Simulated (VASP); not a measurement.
# Cd4TeO3 (Im-3m) in VASP: single point with PBE

Aim: the single point of Cd4TeO3 with PBE.

Program: VASP 6.6.1. These are calculated values, not measurements. Logs are shortened: lines on timing, memory, paths and dates and some standing lists are left out, and cuts for length are marked.

### Step 1. The cell of the first run

Symmetry: Im-3m, No. 229, cubic system. The conventional cell has a = 6.449 Å, b = 6.449 Å, c = 6.449 Å, α = 90.00°, β = 90.00°, γ = 90.00°. Cd (site symmetry -3m) has 2 Te at 2.79 Å and 6 O at 2.79 Å and 6 Cd at 3.22 Å within 3.7 Å. Te (site symmetry m-3m) has 8 Cd at 2.79 Å and 6 O at 3.22 Å within 3.7 Å. Within 3.7 Å of O (site symmetry 4/mmm) lie 8 Cd at 2.79 Å and 2 Te at 3.22 Å and 4 O at 3.22 Å.

The cell was generated, and may not be a known phase.

### Step 2. Single point, PBE

Input file INCAR:

```
ALGO     = Normal         # electronic algorithm
EDIFF    = 1E-6           # SCF threshold, eV
ENCUT    = 600            # plane-wave cutoff, eV
GGA      = PE             # functional
GGA_COMPAT= F            
ISIF     = 2              # what is computed and relaxed
ISMEAR   = 0              # smearing method
LASPH    = T              # aspherical terms in the spheres
LCHARG   = F              # write CHGCAR
LREAL    = F              # projectors in reciprocal space
LWAVE    = F              # write WAVECAR
NBANDS   = 46             # bands
NELM     = 120            # most SCF steps
PREC     = Accurate       # precision mode
SIGMA    = 0.15           # smearing width, eV
```

Input file KPOINTS:

```
k-points
0
Gamma
  3 3 3
```

Input file POSCAR:

```
Cd4TeO3
1.0
   -3.2246403582      3.2246403582      3.2246403582
    3.2246403582     -3.2246403582      3.2246403582
    3.2246403582      3.2246403582     -3.2246403582
Cd Te O
4 1 3
Direct
    0.5000000000      0.5000000000      0.5000000000
    0.0000000000      0.0000000000      0.5000000000
    0.0000000000      0.5000000000      0.0000000000
    0.5000000000      0.0000000000      0.0000000000
    0.0000000000      0.0000000000      0.0000000000
    0.0000000000      0.5000000000      0.5000000000
    0.5000000000      0.0000000000      0.5000000000
    0.5000000000      0.5000000000      0.0000000000
```

Potentials or basis: VASP PAW PBE potentials, release 64 (Cd, Te, O).

Command:

```bash
$ cat potpaw_PBE.64/Cd/POTCAR potpaw_PBE.64/Te/POTCAR potpaw_PBE.64/O/POTCAR > POTCAR
$ mpirun -np 1 vasp_std > vasp.out
```

OUTCAR:

```text
EDIFF = 1E-6
   ENCUT = 600
   GGA = PE
   ISIF = 2
   ISMEAR = 0
   LASPH = T
   LREAL = F
   NELM = 120
   PREC = Accurate

 ion  position               nearest neighbor table
   1  0.500  0.500  0.500-   5 2.79   6 2.79   7 2.79   8 2.79   8 2.79   7 2.79   6 2.79   5 2.79
                             4 3.22   4 3.22   2 3.22   3 3.22   2 3.22   3 3.22
   2  0.000  0.000  0.500-   5 2.79   6 2.79   7 2.79   8 2.79   5 2.79   6 2.79   7 2.79   8 2.79
                             4 3.22   3 3.22   1 3.22   4 3.22   1 3.22   3 3.22
   3  0.000  0.500  0.000-   5 2.79   6 2.79   7 2.79   8 2.79   6 2.79   5 2.79   8 2.79   7 2.79
                             4 3.22   2 3.22   1 3.22   1 3.22   4 3.22   2 3.22
   4  0.500  0.000  0.000-   5 2.79   6 2.79   7 2.79   8 2.79   7 2.79   8 2.79   5 2.79   6 2.79
                             3 3.22   1 3.22   1 3.22   2 3.22   3 3.22   2 3.22
   5  0.000  0.000  0.000-   1 2.79   2 2.79   3 2.79   4 2.79   2 2.79   3 2.79   4 2.79   1 2.79

   6  0.000  0.500  0.500-   1 2.79   2 2.79   3 2.79   4 2.79   3 2.79   2 2.79   1 2.79   4 2.79

   7  0.500  0.000  0.500-   1 2.79   2 2.79   3 2.79   4 2.79   4 2.79   1 2.79   2 2.79   3 2.79

   8  0.500  0.500  0.000-   1 2.79   2 2.79   3 2.79   4 2.79   1 2.79   4 2.79   3 2.79   2 2.79

  LATTYP: Found a body centered cubic cell.
 ALAT       =     6.4492807164

  Lattice vectors:

 A1 = (  -3.2246403582,   3.2246403582,   3.2246403582)
 A2 = (   3.2246403582,  -3.2246403582,   3.2246403582)
 A3 = (   3.2246403582,   3.2246403582,  -3.2246403582)

Analysis of symmetry for initial positions (statically):
=====================================================================
 Subroutine PRICEL returns:
 Original cell was already a primitive cell.

 Routine SETGRP: Setting up the symmetry group for a
 body centered cubic supercell.

 Subroutine GETGRP returns: Found 48 space group operations
 (whereof 48 operations were pure point group operations)
 out of a pool of 48 trial point group operations.

The static configuration has the point symmetry O_h .

Analysis of symmetry for dynamics (positions and initial velocities):
=====================================================================
 Subroutine PRICEL returns:
 Original cell was already a primitive cell.

 Routine SETGRP: Setting up the symmetry group for a
 body centered cubic supercell.

 Subroutine GETGRP returns: Found 48 space group operations
 (whereof 48 operations were pure point group operations)
 out of a pool of 48 trial point group operations.

The dynamic configuration has the point symmetry O_h .

 Subroutine INISYM returns: Found 48 space group operations
 (whereof 48 operations are pure point group operations),
 and found     1 'primitive' translations

----------------------------------------------------------------------------------------

                                     Primitive cell

  volume of cell :     134.1232

  direct lattice vectors                    reciprocal lattice vectors
    -3.224640358  3.224640358  3.224640358     0.000000000  0.155056051  0.155056051
     3.224640358 -3.224640358  3.224640358     0.155056051  0.000000000  0.155056051
     3.224640358  3.224640358 -3.224640358     0.155056051  0.155056051  0.000000000

  length of vectors
     5.585240937  5.585240937  5.585240937     0.219282370  0.219282370  0.219282370

  position of ions in fractional coordinates (direct lattice)
     0.500000000  0.500000000  0.500000000
     0.000000000  0.000000000  0.500000000
     0.000000000  0.500000000  0.000000000
     0.500000000  0.000000000  0.000000000
     0.000000000  0.000000000  0.000000000
     0.000000000  0.500000000  0.500000000
     0.500000000  0.000000000  0.500000000
     0.500000000  0.500000000  0.000000000

  ion indices of the primitive-cell ions
   primitive index   ion index
                 1           1
                 2           2
                 3           3
                 4           4
                 5           5
                 6           6
                 7           7
                 8           8

----------------------------------------------------------------------------------------

 KPOINTS: k-points

Automatic generation of k-mesh.
 Grid dimensions read from file:
 generate k-points for:    3    3    3

 Generating k-lattice:

  Cartesian coordinates                     Fractional coordinates (reciprocal lattice)
     0.000000000  0.051685350  0.051685350     0.333333333  0.000000000  0.000000000
     0.051685350  0.000000000  0.051685350     0.000000000  0.333333333  0.000000000
     0.051685350  0.051685350  0.000000000     0.000000000  0.000000000  0.333333333

  Length of vectors
     0.073094123  0.073094123  0.073094123

  Shift w.r.t. Gamma in fractional coordinates (k-lattice)
     0.000000000  0.000000000  0.000000000

 Subroutine IBZKPT returns following result:
 ===========================================

 Found      4 irreducible k-points:

 Following reciprocal coordinates:
            Coordinates               Weight
  0.000000  0.000000  0.000000      1.000000
  0.333333  0.000000  0.000000     12.000000
  0.333333  0.333333  0.000000      8.000000
 -0.333333  0.333333  0.333333      6.000000
   k-points           NKPTS =      4   k-points in BZ     NKDIM =      4   number of bands    NBANDS=     46
   number of dos      NEDOS =    301   number of ions     NIONS =      8
   total plane-waves  NPLWV = 110592
   dimension x,y,z NGX =    48 NGY =   48 NGZ =   48
   dimension x,y,z NGXF=    96 NGYF=   96 NGZF=   96
   ions per type =               4   1   3
   NGX,Y,Z   is equivalent  to a cutoff of  14.29, 14.29, 14.29 a.u.
   NGXF,Y,Z  is equivalent  to a cutoff of  28.57, 28.57, 28.57 a.u.
 SYSTEM =  unknown system
   PREC   = accura    normal or accurate (medium, high low for compatibility)
   ISTART =      0    job   : 0-new  1-cont  2-samecut
   ICHARG =      2    charge: 1-file 2-atom 10-const
   ISPIN  =      1    spin polarized calculation?
   LNONCOLLINEAR =      F non collinear calculations
   LSORBIT =      F    spin-orbit coupling
   LASPH  =      T    aspherical Exc in radial PAW
   ENCUT  =  600.0 eV  44.10 Ry    6.64 a.u.  11.16 11.16 11.16*2*pi/ulx,y,z
   NELM   =    120;   NELMIN=  2; NELMDL= -5     # of ELM steps
   EDIFF  = 0.1E-05   stopping-criterion for ELM
   LREAL  =      F    real-space projection
   EDIFFG = 0.1E-04   stopping-criterion for IOM
   NSW    =      0    number of steps for IOM
   IBRION =     -1    ionic relax: 0-MD 1-quasi-New 2-CG
   NFREE  =      0    steps in history (QN), initial steepest desc. (CG)
   ISIF   =      2    stress and relaxation
   ISYM   =      2    0-nonsym 1-usesym 2-fastsym
   POTIM  = 0.5000    time-step for ionic-motion
   TEBEG  =    0.0;   TEEND  =   0.0 temperature during run
   PSTRESS=    0.0 pullay stress
   NELECT =      72.0000    total number of electrons
   NUPDOWN=      -1.0000    fix difference up-down
   EMIN   =  10.00;   EMAX   =-10.00  energy-range for DOS
   EFERMI =   0.00;   METHOD = LEGACY
   ISMEAR =     0;   SIGMA  =   0.15  broadening in eV -4-tet -1-fermi 0-gaus
   EFERMI_NEDOS =   21; number of points for ismear=-14 and -15
   IALGO  =     38    algorithm
   IMIX   =      4    mixing-type and parameters
     AMIX     =   0.40;   BMIX     =  1.00
     AMIX_MAG =   1.60;   BMIX_MAG =  1.00
  volume/ion in A,a.u.               =      16.77       113.14
  Fermi-wavevector in a.u.,A,eV,Ry     =   1.330509  2.514297 24.085759  1.770253
  Thomas-Fermi vector in A             =   2.459590
   LORBIT       =      0    0 simple, 1 ext, 2 COOP (PROOUT), +10 PAW based schemes
   GGA     = PE    functional components
   LHFCALC =     F    Hartree Fock is set to
   AEXX    =    0.0000 exact exchange contribution
   IVDW    =     0    specifies the selected vdW correction
   LEPSILON=     F    determine dielectric tensor
   LRPA    =     F    only Hartree local field effects (RPA)
 non-spin polarized calculation
 Gauss-broadening in eV      SIGMA  =   0.15
  energy-cutoff  :      600.00
  volume of cell :      134.12
 maximum number of plane-waves:      4481
 NGX is ok and might be reduce to    48

 number of electron      72.0000009 magnetization

 Free energy of the ion-electron system (eV)
  ---------------------------------------------------
  ext. energy  EPLUGINS =         0.00000000
  ---------------------------------------------------
  free energy    TOTEN  =       -21.55039805 eV

  energy without entropy =      -21.51270558  energy(sigma->0) =      -21.53155181

 E-fermi :   3.4662     XC(G=0): -11.0186

 val. band max:        3.4630323335   @ k =   0.0000   0.0000   0.0000
 cond. band min:       4.5549724054   @ k =   0.3333   0.0000   0.0000
 fundamental gap:      1.0919400719
 Fermi energy:         3.4661824120

 k-point     1 :       0.0000    0.0000    0.0000
  band No.  band energies     occupation
      1     -12.8639      2.00000
      2     -12.3694      2.00000
      3     -12.3694      2.00000
      4      -9.6397      2.00000
      5      -5.5915      2.00000
      6      -5.5915      2.00000
[... 38 lines left out ...]
     45      11.4491      0.00000
     46      12.3817      0.00000

 k-point     2 :       0.3333    0.0000    0.0000
  band No.  band energies     occupation
      1     -12.6985      2.00000
      2     -12.4341      2.00000
      3     -12.3575      2.00000
      4      -9.4386      2.00000
      5      -5.7067      2.00000
      6      -5.5027      2.00000
[... 38 lines left out ...]
     45       9.8698      0.00000
     46      10.4251      0.00000

 k-point     3 :       0.3333    0.3333    0.0000
  band No.  band energies     occupation
      1     -12.5293      2.00000
      2     -12.5293      2.00000
      3     -12.3735      2.00000
      4      -9.3236      2.00000
      5      -5.7617      2.00000
      6      -5.7617      2.00000
[... 38 lines left out ...]
     45      10.9318      0.00000
     46      10.9318      0.00000

 k-point     4 :      -0.3333    0.3333    0.3333
  band No.  band energies     occupation
      1     -12.6022      2.00000
      2     -12.4924      2.00000
      3     -12.3017      2.00000
      4      -9.0625      2.00000
      5      -5.8779      2.00000
      6      -5.8779      2.00000
[... 38 lines left out ...]
     45       9.8690      0.00000
     46      11.1719      0.00000

------------------------ aborting loop because EDIFF is reached ----------------------------------------

  FORCE on cell =-STRESS in cart. coord.  units (eV):
  Direction    XX          YY          ZZ          XY          YZ          ZX
  --------------------------------------------------------------------------------------
  -------------------------------------------------------------------------------------
  Total       -0.2854430     -0.2854430     -0.2854430      0.0000000     -0.0000000      0.0000000
  in kB       -3.4097781     -3.4097781     -3.4097781      0.0000000     -0.0000000      0.0000000
  external PRESSURE =      -3.4097781 kB  Pullay stress =       0.0000000 kB

 VOLUME and BASIS-vectors are now :
 -----------------------------------------------------------------------------
  energy-cutoff  :      600.00
  volume of cell :      134.12
      direct lattice vectors                 reciprocal lattice vectors
    -3.224640358  3.224640358  3.224640358     0.000000000  0.155056051  0.155056051
     3.224640358 -3.224640358  3.224640358     0.155056051  0.000000000  0.155056051
     3.224640358  3.224640358 -3.224640358     0.155056051  0.155056051  0.000000000

 POSITION                                       TOTAL-FORCE (eV/Angst)
 -----------------------------------------------------------------------------------
      1.61232      1.61232      1.61232         0.000000     -0.000000      0.000000
      1.61232      1.61232     -1.61232        -0.000000      0.000000     -0.000000
      1.61232     -1.61232      1.61232         0.000000     -0.000000      0.000000
     -1.61232      1.61232      1.61232         0.000000      0.000000      0.000000
      0.00000      0.00000      0.00000        -0.000000      0.000000      0.000000
      3.22464      0.00000      0.00000        -0.000000      0.000000     -0.000000
      0.00000      3.22464      0.00000        -0.000000      0.000000     -0.000000
      0.00000      0.00000      3.22464        -0.000000     -0.000000     -0.000000
 -----------------------------------------------------------------------------------
    total drift:                                0.000000      0.000000     -0.000000

  FREE ENERGIE OF THE ION-ELECTRON SYSTEM (eV)
  ---------------------------------------------------
  free  energy   TOTEN  =       -21.5503980485 eV

  energy  without entropy=      -21.5127055757  energy(sigma->0) =      -21.53155181
```

Run time: 50 s. Hardware: 1 thread of Intel Xeon 8481C, shared host; peak memory 0.32 GiB.

Results:

| Item | Value |
| --- | --- |
| Free energy | -21.5504 eV |
| Pressure | -0.3 GPa |
| Band gap on the k mesh | zero (bands 36 and 37 overlap by 0.18 eV) |

Caveat: the k points lie up to 0.46 Å⁻¹ apart; semilocal functionals underestimate gaps, and a narrow one can read as zero; spin-orbit coupling is left out, which moves the levels of the heavy elements.

The gap in the log of VASP goes by the Fermi energy; the results here count the filled bands.